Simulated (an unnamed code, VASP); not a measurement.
**Al2BAs2 in VASP and in the unnamed code**

```xyz
5
Lattice="2.7145 0.0000 0.0000 0.0000 2.7145 0.0000 0.0000 0.0000 12.4522" Properties=species:S:1:pos:R:3 pbc="T T T"
Al    0.0000    0.0000    4.1264
Al    0.0000    0.0000    8.3258
B     0.0000    0.0000    6.2261
As    0.0000    0.0000    1.4929
As    0.0000    0.0000   10.9593
```

Alike in both runs: functional PBE; k mesh 6 × 6 × 2; occupations gaussian, width 0.1 eV; no spin polarisation.

The unnamed code relaxed the structure, and its values are those at the end. VASP's run is a single point on that final structure, the one shown.

|  | VASP | unnamed code |
| --- | --- | --- |
| version | VASP 6.6.1 | unnamed code |
| potentials or method | VASP PAW PBE potentials, release 64 (Al, B, As) | scalar-relativistic, plane waves, PAW |
| plane-wave cutoff (eV) | 520 | 420 |
| valence electrons in the cell | 19 | 39 |

|  | VASP | unnamed code | unnamed code less VASP |
| --- | --- | --- | --- |
| gap on the k mesh at the Fermi level (eV) | none | none | - |
| pressure (GPa) | 0.1 | 0.1 | -0.06 |
| rms of the force components (eV/Å) | 0.009 | 0.010 | +0.0013 |

A gap of «none» marks a metal or a gap that the smearing closes. VASP's potentials hold 19 valence electrons a cell and the unnamed code's 39, so a difference there can come from the potentials and not from the codes.

The k mesh is coarse, so the values compare programs but aren't converged.

Time and hardware:

|  | VASP | unnamed code |
| --- | --- | --- |
| wall time | not given | 175 s |
| run on | 1 core | 1 thread |
| processor | Intel Xeon Platinum 8488C (Sapphire Rapids) | AMD EPYC 7571 |
| launch command | `mpirun -np 1 vasp_std > vasp.out` | `dft run input.yaml --threads 1 --pin off --max-ram 2560MiB --backend cpu --events-out ev --progress --plain --runs-dir out` |

Each run was timed once on a shared host, so it is rough. The unnamed code's time covers its whole relaxation, of 22 steps. The unnamed code was a development build.
